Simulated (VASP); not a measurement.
Input of a VASP 6.6.1 run:

Contents of POSCAR:

```
SbHAu
1.0
    3.6494900000      0.0000000000      0.0000000000
    0.0000000000      3.6494900000      0.0000000000
    0.0000000000      0.0000000000      8.0152510000
Sb H Au
2 2 2
Direct
    0.0000000000      0.5000000000      0.1600000000
    0.5000000000      0.0000000000      0.8400000000
    0.0000000000      0.0000000000      0.0000000000
    0.5000000000      0.5000000000      0.0000000000
    0.0000000000      0.5000000000      0.6750000000
    0.5000000000      0.0000000000      0.3250000000
```

File INCAR.step1:

```
SYSTEM = SbHAu
PREC     = Accurate       ! precision mode
ENCUT    = 550            ! plane-wave cutoff, eV
ISMEAR   = -1             ! smearing method
SIGMA    = 0.021          ! smearing width, eV
LREAL    = .FALSE.        ! projectors in reciprocal space
LASPH    = .TRUE.         ! aspherical terms in the spheres
NELM     = 120            ! most SCF steps
NBANDS   = 26             ! bands
GGA      = PE             ! functional
ALGO     = Normal         ! electronic algorithm
EDIFF    = 1E-5           ! SCF threshold, eV
LWAVE    = .TRUE.         ! write WAVECAR
LCHARG   = .FALSE.        ! write CHGCAR
GGA_COMPAT= .FALSE.
```

INCAR.step2

```
SYSTEM = SbHAu
PREC     = Accurate       ! precision mode
ENCUT    = 550            ! plane-wave cutoff, eV
EDIFF    = 1E-6           ! SCF threshold, eV
ISMEAR   = -1             ! smearing method
SIGMA    = 0.021          ! smearing width, eV
LREAL    = .FALSE.        ! projectors in reciprocal space
LASPH    = .TRUE.         ! aspherical terms in the spheres
NELM     = 120            ! most SCF steps
ALGO     = Normal         ! electronic algorithm
ISIF     = 2              ! what is computed and relaxed
LWAVE    = .FALSE.        ! write WAVECAR
LCHARG   = .TRUE.         ! write CHGCAR
METAGGA  = R2SCAN         ! meta-GGA
LMIXTAU  = .TRUE.       
LELF     = .TRUE.         ! ELF
LVHAR    = .TRUE.       
NBANDS   = 26             ! bands
ISTART   = 1            
GGA_COMPAT= .FALSE.
```

Contents of KPOINTS:

```
regular mesh
0
G
  7 7 3
  0 0 0
```

Potentials or basis: VASP PAW PBE potentials, release 64 (Sb, H, Au).

Run with:

```sh
$ cat potpaw_PBE.64/Sb/POTCAR potpaw_PBE.64/H/POTCAR potpaw_PBE.64/Au/POTCAR > POTCAR
$ cp INCAR.step1 INCAR
$ mpirun -np 1 vasp_std > vasp.out
$ cp INCAR.step2 INCAR
$ mpirun -np 1 vasp_std > vasp.out
```

Problem. Predict the band gap on the k mesh.

Solution. Zero (bands 17 and 18 overlap by 1.94 eV).

Problem. What does it give for the largest force?

Solution. 1.319 eV/Å.

Stress tensor (GPa, compression positive):
```
-2.79  0.00  0.00
 0.00 -2.79  0.00
 0.00  0.00  1.04
```

Caveat: the PAW data sets were made with another functional, which shifts forces and pressure a little; spin-orbit coupling is left out, which moves the levels of the heavy elements.

Run time: the r2SCAN single point behind this (6 atoms in its input) took 4.3 min on one MPI rank of Intel Xeon 8481C. The host was shared, so the time is rough.
